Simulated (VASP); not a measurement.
A run of VASP 6.6.1 is set up as follows.

Contents of INCAR:

```
SYSTEM = ScAgSbCl
  ALGO = Normal
  EDIFF = 1E-6
  ENCUT = 500
  GGA = PE
  GGA_COMPAT = .False.
  ISIF = 2
  ISMEAR = 0
  LASPH = .True.
  LCHARG = .False.
  LREAL = .False.
  LWAVE = .False.
  NBANDS = 25
  NELM = 120
  PREC = Accurate
  SIGMA = 0.1
```

The input KPOINTS:

```
k-points
0
Gamma
  6 6 4
  0 0 0
```

Contents of POSCAR:

```
ScAgSbCl
1.0
    4.1730594670      0.0000000000      0.0000000000
   -2.0865297335      3.6139755099      0.0000000000
    0.0000000000      0.0000000000      7.3547585121
Sc Ag Sb Cl
1 1 1 1
Direct
    0.6666666667      0.3333333333      0.5723732125
    0.6666666667      0.3333333333      0.1702531378
    0.0000000000      0.0000000000      0.3538019538
    0.3333333333      0.6666666667      0.7653112959
```

Potentials or basis: VASP PAW PBE potentials, release 64 (Sc_sv, Ag, Sb, Cl).

The run is started by

```sh
$ cat potpaw_PBE.64/Sc_sv/POTCAR potpaw_PBE.64/Ag/POTCAR potpaw_PBE.64/Sb/POTCAR potpaw_PBE.64/Cl/POTCAR > POTCAR
$ mpirun -np 1 vasp_std > vasp.out
```

What does it give for the band gap on the k mesh?

0.41 eV (least direct gap 0.66 eV).

Predict the largest force.

0.157 eV/Å.

Forces on the atoms (eV/Å):
```
Sc   0.000  0.000  0.157
Ag   0.000  0.000 -0.033
Sb   0.000  0.000 -0.143
Cl   0.000  0.000  0.020
```

Caveat: semilocal functionals underestimate gaps, and a narrow one can read as zero; spin-orbit coupling is left out, which moves the levels of the heavy elements. A k mesh can miss the band edges.

Time and hardware: the PBE single point behind this (4 atoms in its input) needed 67 s (wall time) on one MPI rank of Intel Xeon (Emerald Rapids). The host was shared with other jobs.
